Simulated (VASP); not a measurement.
**HfAl16Cl4: single point with PBE**

System: HfAl16Cl4, a slab with vacuum.

```
CELL_PARAMETERS angstrom
8.10000 0.00000 0.00000
0.00000 5.72757 0.00000
0.00000 0.00000 18.29567
ATOMIC_POSITIONS crystal
Al 0.25000 0.25000 0.05466
Al 0.75000 0.25000 0.05466
Al 0.25000 0.75000 0.05466
Al 0.75000 0.75000 0.05466
Al 0.00001 0.00002 0.12470
Al 0.49998 0.00003 0.12470
Al 0.99999 0.50006 0.12471
Al 0.50000 0.50006 0.12472
Al 0.24998 0.25013 0.20322
Al 0.74998 0.25007 0.20320
Al 0.24998 0.75009 0.20316
Al 0.74998 0.75009 0.20313
Al 0.99991 0.00000 0.27321
Al 0.50003 0.00000 0.27322
Al 0.99986 0.50025 0.27323
Al 0.50008 0.50024 0.27323
Hf 0.24660 0.97492 0.58327
Cl 0.01181 0.74479 0.58217
Cl 0.48168 0.74535 0.58283
Cl 0.24724 0.20716 0.47974
Cl 0.24572 0.20354 0.68755
```

- Program: VASP 6.6.1
- Task: single point
- Functional: PBE
- Potentials or basis: VASP PAW PBE potentials, release 64 (Al, Hf_pv, Cl)
- Cutoff: 400 eV
- k mesh: 2 × 3 × 1
- Occupations: gaussian, width 0.1 eV
- Spin: no spin polarisation
- Dipole correction: no
- Further INCAR settings: ALGO = Normal; EDIFF = 1e-06; NBANDS = 59; NELMDL = -8

```json
{
  "Largest force": "0.095 eV/Å",
  "Band gap on the k mesh": "zero (filled and empty bands touch)"
}
```

Forces in eV/Å, atoms in the order of the input:
```
Al   0.000  0.001  0.002
Al   0.000  0.001  0.001
Al   0.000  0.000 -0.001
Al   0.000  0.000 -0.002
Al   0.000  0.000 -0.001
Al   0.000  0.000 -0.001
Al   0.000  0.000 -0.001
Al   0.000  0.000 -0.001
Al   0.000  0.000  0.001
Al   0.000  0.000  0.001
Al   0.000  0.000  0.000
Al   0.000  0.000  0.000
Al   0.000  0.000 -0.001
Al   0.000  0.000 -0.001
Al   0.000  0.000 -0.001
Al   0.000  0.000 -0.001
Hf   0.000  0.000  0.001
Cl   0.077  0.054  0.002
Cl  -0.077  0.053  0.002
Cl   0.000 -0.055  0.077
Cl   0.000 -0.053 -0.077
```

Levels at points of the mesh, in eV from the Fermi level:
```
           k point  band 41  band 42  band 43  band 44  band 45  band 46
(0.00, 0.00, 0.00)    -0.66    -0.66    -0.59     0.16     0.16     0.25
(0.50, 0.00, 0.00)    -0.93    -0.83    -0.83     0.53     0.53     0.54
```

Run time: 8.9 min on 1 thread of Intel Xeon 8481C, on a shared host, peak memory 0.62 GiB.

Caveat: the k points lie up to 0.39 Å⁻¹ apart; there is no dipole correction, which matters where the two faces differ; spin-orbit coupling is left out, which moves the levels of the heavy elements.
